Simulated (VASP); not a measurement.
A run of VASP 6.6.1 is set up as follows.

INCAR

```
PREC = Accurate
ENCUT = 520
EDIFF = 1E-8
ISMEAR = -1
SIGMA = 0.03
LREAL = False
LASPH = True
NELM = 80
ALGO = Normal
ISIF = 2
LWAVE = False
LCHARG = False
GGA = PE
LEFG = True
NBANDS = 19
```

KPOINTS

```
regular mesh
0
Gamma
  11 11 11
```

POSCAR

```
BiIr
1.0
    0.0000000000      3.0361396480      3.0361396480
    3.0361396480      0.0000000000      3.0361396480
    3.0361396480      3.0361396480      0.0000000000
Ir Bi
1 1
Direct
    0.0000000000      0.0000000000      0.0000000000
    0.2500000000      0.2500000000      0.2500000000
```

Potentials or basis: VASP PAW PBE potentials, release 64 (Ir, Bi_d).

Launch:

```sh
$ cat potpaw_PBE.64/Ir/POTCAR potpaw_PBE.64/Bi_d/POTCAR > POTCAR
$ mpirun -np 1 vasp_std > vasp.out
```

(1) Estimate the pressure.

(2) Predict the band gap on the k mesh.

## Answers

(1) 2.9 GPa.

(2) zero (bands 12 and 13 overlap by 3.05 eV).

Caveat: spin-orbit coupling is left out, which moves the levels of the heavy elements.

Cost: the VASP run behind this (2 atoms in its input) took 43 s (wall time) on one MPI rank of Intel Xeon (Emerald Rapids). The host was shared with other jobs.
